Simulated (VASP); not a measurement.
# GaP4 (Im-3m) in VASP: single point with PBE

Aim: the single point of GaP4 with PBE.

Everything below comes from runs of VASP 6.6.1. Logs are shortened: lines on timing, memory, paths and dates and some standing lists are left out, and cuts for length are marked.

### Step 1. The cell of the first run

Symmetry: Im-3m, No. 229, cubic system. The conventional cell has a = 5.729 Å, b = 5.729 Å, c = 5.729 Å, α = 90.00°, β = 90.00°, γ = 90.00°. Ga (site symmetry m-3m) has 8 P at 2.48 Å within 3.3 Å. Within 3.3 Å of P (site symmetry -3m) lie 2 Ga at 2.48 Å and 6 P at 2.86 Å.

The cell was generated, and may not be a known phase.

### Step 2. Single point, PBE

File INCAR:

```
SYSTEM = GaP4
PREC = Accurate
ENCUT = 500
EDIFF = 1E-6
ISMEAR = 0
SIGMA = 0.1
LREAL = .False.
LASPH = .True.
NELM = 120
ALGO = Normal
ISIF = 2
LWAVE = .False.
LCHARG = .False.
GGA = PE
NBANDS = 24
GGA_COMPAT = .False.
```

File KPOINTS:

```
regular mesh
0
Gamma
  4 4 4
  0 0 0
```

File POSCAR:

```
GaP4
1.0
   -2.8643709600      2.8643709600      2.8643709600
    2.8643709600     -2.8643709600      2.8643709600
    2.8643709600      2.8643709600     -2.8643709600
Ga P
1 4
Direct
    0.0000000000      0.0000000000      0.0000000000
    0.5000000000      0.5000000000      0.5000000000
    0.5000000000      0.0000000000      0.0000000000
    0.0000000000      0.0000000000      0.5000000000
    0.0000000000      0.5000000000      0.0000000000
```

Potentials or basis: VASP PAW PBE potentials, release 64 (Ga_d, P).

The run is started by

```sh
> cat potpaw_PBE.64/Ga_d/POTCAR potpaw_PBE.64/P/POTCAR > POTCAR
> mpirun -np 1 vasp_std > vasp.out
```

OUTCAR:

```text
SYSTEM = GaP4
   PREC = Accurate
   ENCUT = 500
   EDIFF = 1E-6
   ISMEAR = 0
   LREAL = .False.
   LASPH = .True.
   NELM = 120
   ISIF = 2
   GGA = PE

 ion  position               nearest neighbor table
   1  0.000  0.000  0.000-   2 2.48   3 2.48   4 2.48   5 2.48   4 2.48   5 2.48   3 2.48   2 2.48

   2  0.500  0.500  0.500-   1 2.48   1 2.48   4 2.86   5 2.86   3 2.86   5 2.86   4 2.86   3 2.86

   3  0.500  0.000  0.000-   1 2.48   1 2.48   4 2.86   5 2.86   2 2.86   2 2.86   4 2.86   5 2.86

   4  0.000  0.000  0.500-   1 2.48   1 2.48   3 2.86   5 2.86   2 2.86   5 2.86   3 2.86   2 2.86

   5  0.000  0.500  0.000-   1 2.48   1 2.48   3 2.86   4 2.86   2 2.86   4 2.86   2 2.86   3 2.86

  LATTYP: Found a body centered cubic cell.
 ALAT       =     5.7287419200

  Lattice vectors:

 A1 = (  -2.8643709600,   2.8643709600,   2.8643709600)
 A2 = (   2.8643709600,  -2.8643709600,   2.8643709600)
 A3 = (   2.8643709600,   2.8643709600,  -2.8643709600)

Analysis of symmetry for initial positions (statically):
=====================================================================
 Subroutine PRICEL returns:
 Original cell was already a primitive cell.

 Routine SETGRP: Setting up the symmetry group for a
 body centered cubic supercell.

 Subroutine GETGRP returns: Found 48 space group operations
 (whereof 48 operations were pure point group operations)
 out of a pool of 48 trial point group operations.

The static configuration has the point symmetry O_h .

Analysis of symmetry for dynamics (positions and initial velocities):
=====================================================================
 Subroutine PRICEL returns:
 Original cell was already a primitive cell.

 Routine SETGRP: Setting up the symmetry group for a
 body centered cubic supercell.

 Subroutine GETGRP returns: Found 48 space group operations
 (whereof 48 operations were pure point group operations)
 out of a pool of 48 trial point group operations.

The dynamic configuration has the point symmetry O_h .

 Subroutine INISYM returns: Found 48 space group operations
 (whereof 48 operations are pure point group operations),
 and found     1 'primitive' translations

----------------------------------------------------------------------------------------

                                     Primitive cell

  volume of cell :      94.0043

  direct lattice vectors                    reciprocal lattice vectors
    -2.864370960  2.864370960  2.864370960     0.000000000  0.174558396  0.174558396
     2.864370960 -2.864370960  2.864370960     0.174558396  0.000000000  0.174558396
     2.864370960  2.864370960 -2.864370960     0.174558396  0.174558396  0.000000000

  length of vectors
     4.961236034  4.961236034  4.961236034     0.246862851  0.246862851  0.246862851

  position of ions in fractional coordinates (direct lattice)
     0.000000000  0.000000000  0.000000000
     0.500000000  0.500000000  0.500000000
     0.500000000  0.000000000  0.000000000
     0.000000000  0.000000000  0.500000000
     0.000000000  0.500000000  0.000000000

  ion indices of the primitive-cell ions
   primitive index   ion index
                 1           1
                 2           2
                 3           3
                 4           4
                 5           5

----------------------------------------------------------------------------------------

 KPOINTS: regular mesh

Automatic generation of k-mesh.
 Grid dimensions read from file:
 generate k-points for:    4    4    4

 Generating k-lattice:

  Cartesian coordinates                     Fractional coordinates (reciprocal lattice)
     0.000000000  0.043639599  0.043639599     0.250000000  0.000000000  0.000000000
     0.043639599  0.000000000  0.043639599     0.000000000  0.250000000  0.000000000
     0.043639599  0.043639599  0.000000000     0.000000000  0.000000000  0.250000000

  Length of vectors
     0.061715713  0.061715713  0.061715713

  Shift w.r.t. Gamma in fractional coordinates (k-lattice)
     0.000000000  0.000000000  0.000000000

 Subroutine IBZKPT returns following result:
 ===========================================

 Found      8 irreducible k-points:

 Following reciprocal coordinates:
            Coordinates               Weight
  0.000000  0.000000  0.000000      1.000000
  0.250000  0.000000  0.000000     12.000000
  0.500000  0.000000  0.000000      6.000000
  0.250000  0.250000  0.000000     24.000000
  0.250000  0.250000  0.250000      2.000000
 -0.250000  0.250000  0.250000      6.000000
  0.500000  0.500000  0.250000     12.000000
  0.500000  0.500000  0.500000      1.000000
   k-points           NKPTS =      8   k-points in BZ     NKDIM =      8   number of bands    NBANDS=     24
   number of dos      NEDOS =    301   number of ions     NIONS =      5
   total plane-waves  NPLWV =  46656
   dimension x,y,z NGX =    36 NGY =   36 NGZ =   36
   dimension x,y,z NGXF=    72 NGYF=   72 NGZF=   72
   ions per type =               1   4
   NGX,Y,Z   is equivalent  to a cutoff of  12.06, 12.06, 12.06 a.u.
   NGXF,Y,Z  is equivalent  to a cutoff of  24.13, 24.13, 24.13 a.u.
 SYSTEM =  GaP4
   PREC   = accura    normal or accurate (medium, high low for compatibility)
   ISTART =      0    job   : 0-new  1-cont  2-samecut
   ICHARG =      2    charge: 1-file 2-atom 10-const
   ISPIN  =      1    spin polarized calculation?
   LNONCOLLINEAR =      F non collinear calculations
   LSORBIT =      F    spin-orbit coupling
   LASPH  =      T    aspherical Exc in radial PAW
   ENCUT  =  500.0 eV  36.75 Ry    6.06 a.u.   9.05  9.05  9.05*2*pi/ulx,y,z
   NELM   =    120;   NELMIN=  2; NELMDL= -5     # of ELM steps
   EDIFF  = 0.1E-05   stopping-criterion for ELM
   LREAL  =      F    real-space projection
   EDIFFG = 0.1E-04   stopping-criterion for IOM
   NSW    =      0    number of steps for IOM
   IBRION =     -1    ionic relax: 0-MD 1-quasi-New 2-CG
   NFREE  =      0    steps in history (QN), initial steepest desc. (CG)
   ISIF   =      2    stress and relaxation
   ISYM   =      2    0-nonsym 1-usesym 2-fastsym
   POTIM  = 0.5000    time-step for ionic-motion
   TEBEG  =    0.0;   TEEND  =   0.0 temperature during run
   PSTRESS=    0.0 pullay stress
   NELECT =      33.0000    total number of electrons
   NUPDOWN=      -1.0000    fix difference up-down
   EMIN   =  10.00;   EMAX   =-10.00  energy-range for DOS
   EFERMI =   0.00;   METHOD = LEGACY
   ISMEAR =     0;   SIGMA  =   0.10  broadening in eV -4-tet -1-fermi 0-gaus
   EFERMI_NEDOS =   21; number of points for ismear=-14 and -15
   IALGO  =     38    algorithm
   IMIX   =      4    mixing-type and parameters
     AMIX     =   0.40;   BMIX     =  1.00
     AMIX_MAG =   1.60;   BMIX_MAG =  1.00
  volume/ion in A,a.u.               =      18.80       126.87
  Fermi-wavevector in a.u.,A,eV,Ry     =   1.154862  2.182373 18.146186  1.333707
  Thomas-Fermi vector in A             =   2.291495
   LORBIT       =      0    0 simple, 1 ext, 2 COOP (PROOUT), +10 PAW based schemes
   GGA     = PE    functional components
   LHFCALC =     F    Hartree Fock is set to
   AEXX    =    0.0000 exact exchange contribution
   IVDW    =     0    specifies the selected vdW correction
   LEPSILON=     F    determine dielectric tensor
   LRPA    =     F    only Hartree local field effects (RPA)
 non-spin polarized calculation
 Gauss-broadening in eV      SIGMA  =   0.10
  energy-cutoff  :      500.00
  volume of cell :       94.00
 maximum number of plane-waves:      2454
   NGX = 19   NGY = 19   NGZ = 19

 number of electron      33.0000011 magnetization

 Free energy of the ion-electron system (eV)
  ---------------------------------------------------
  ext. energy  EPLUGINS =         0.00000000
  ---------------------------------------------------
  free energy    TOTEN  =       -20.94526051 eV

  energy without entropy =      -20.92357985  energy(sigma->0) =      -20.93442018

 E-fermi :   5.9668     XC(G=0): -10.2201

 val. band max:        5.9622195369   @ k =   0.5000   0.0000   0.0000
 cond. band min:       6.1136498731   @ k =   0.2500   0.0000   0.0000
 fundamental gap:      0.1514303362
 Fermi energy:         5.9668040329

 k-point     1 :       0.0000    0.0000    0.0000
  band No.  band energies     occupation
      1      -9.0689      2.00000
      2      -9.0689      2.00000
      3      -9.0689      2.00000
      4      -8.9137      2.00000
      5      -8.9137      2.00000
      6      -7.9708      2.00000
[... 16 lines left out ...]
     23      11.1978      0.00000
     24      11.1978      0.00000

 k-point     2 :       0.2500    0.0000    0.0000
  band No.  band energies     occupation
      1      -9.0725      2.00000
      2      -9.0628      2.00000
      3      -9.0434      2.00000
      4      -8.9157      2.00000
      5      -8.9150      2.00000
      6      -7.4933      2.00000
[... 16 lines left out ...]
     23      10.2532      0.00000
     24      10.5310      0.00000

 k-point     3 :       0.5000    0.0000    0.0000
  band No.  band energies     occupation
      1      -9.0761      2.00000
      2      -9.0592      2.00000
      3      -9.0167      2.00000
      4      -8.9176      2.00000
      5      -8.9163      2.00000
      6      -6.3756      2.00000
[... 16 lines left out ...]
     23       9.5047      0.00000
     24      12.3253      0.00000

 k-point     4 :       0.2500    0.2500    0.0000
  band No.  band energies     occupation
      1      -9.0709      2.00000
      2      -9.0509      2.00000
      3      -9.0292      2.00000
      4      -8.9173      2.00000
      5      -8.9167      2.00000
      6      -6.5939      2.00000
[... 16 lines left out ...]
     23      11.9116      0.00000
     24      12.0206      0.00000

 k-point     5 :       0.2500    0.2500    0.2500
  band No.  band energies     occupation
      1      -9.0528      2.00000
      2      -9.0528      2.00000
      3      -9.0527      2.00000
      4      -8.9162      2.00000
      5      -8.9162      2.00000
      6      -5.9574      2.00000
[... 16 lines left out ...]
     23      12.9250      0.00000
     24      12.9250      0.00000

 k-point     6 :      -0.2500    0.2500    0.2500
  band No.  band energies     occupation
      1      -9.0489      2.00000
      2      -9.0489      2.00000
      3      -9.0430      2.00000
      4      -8.9184      2.00000
      5      -8.9173      2.00000
      6      -7.0389      2.00000
[... 16 lines left out ...]
     23      10.6044      0.00000
     24      11.7550      0.00000

 k-point     7 :       0.5000    0.5000    0.2500
  band No.  band energies     occupation
      1      -9.0485      2.00000
      2      -9.0380      2.00000
      3      -9.0179      2.00000
      4      -8.9205      2.00000
      5      -8.9200      2.00000
      6      -5.9613      2.00000
[... 16 lines left out ...]
     23       9.6181      0.00000
     24      11.0070      0.00000

 k-point     8 :       0.5000    0.5000    0.5000
  band No.  band energies     occupation
      1      -9.0190      2.00000
      2      -9.0190      2.00000
      3      -9.0190      2.00000
      4      -8.9235      2.00000
      5      -8.9235      2.00000
      6      -5.1765      2.00000
[... 16 lines left out ...]
     23       9.9601      0.00000
     24       9.9601      0.00000

------------------------ aborting loop because EDIFF is reached ----------------------------------------

  FORCE on cell =-STRESS in cart. coord.  units (eV):
  Direction    XX          YY          ZZ          XY          YZ          ZX
  --------------------------------------------------------------------------------------
  -------------------------------------------------------------------------------------
  Total       -0.0683113     -0.0683113     -0.0683113      0.0000000      0.0000000      0.0000000
  in kB       -1.1642750     -1.1642750     -1.1642750      0.0000000      0.0000000      0.0000000
  external PRESSURE =      -1.1642750 kB  Pullay stress =       0.0000000 kB

 VOLUME and BASIS-vectors are now :
 -----------------------------------------------------------------------------
  energy-cutoff  :      500.00
  volume of cell :       94.00
      direct lattice vectors                 reciprocal lattice vectors
    -2.864370960  2.864370960  2.864370960     0.000000000  0.174558396  0.174558396
     2.864370960 -2.864370960  2.864370960     0.174558396  0.000000000  0.174558396
     2.864370960  2.864370960 -2.864370960     0.174558396  0.174558396  0.000000000

 POSITION                                       TOTAL-FORCE (eV/Angst)
 -----------------------------------------------------------------------------------
      0.00000      0.00000      0.00000         0.000000      0.000000      0.000000
      1.43219      1.43219      1.43219        -0.000000     -0.000000      0.000000
     -1.43219      1.43219      1.43219         0.000000      0.000000     -0.000000
      1.43219      1.43219     -1.43219        -0.000000      0.000000      0.000000
      1.43219     -1.43219      1.43219        -0.000000     -0.000000     -0.000000
 -----------------------------------------------------------------------------------
    total drift:                               -0.000000     -0.000000     -0.000000

  FREE ENERGIE OF THE ION-ELECTRON SYSTEM (eV)
  ---------------------------------------------------
  free  energy   TOTEN  =       -20.9452605080 eV

  energy  without entropy=      -20.9235798460  energy(sigma->0) =      -20.93442018
```

Run time: 13 s. Hardware: 1 thread of Intel Xeon (Emerald Rapids), shared host; peak memory 0.2 GiB.

What came out:

- Free energy: -20.9453 eV
- Pressure: -0.1 GPa
- Band gap on the k mesh: zero (an odd number of electrons rules out a gap without spin polarisation)

Caveat: the k points lie up to 0.39 Å⁻¹ apart, too coarse for converged energies and pressures of a metal; an odd number of electrons without spin polarisation forces a metal; a magnetic or distorted state may lie lower.

The gap in the log of VASP goes by the Fermi energy; the results here count the filled bands.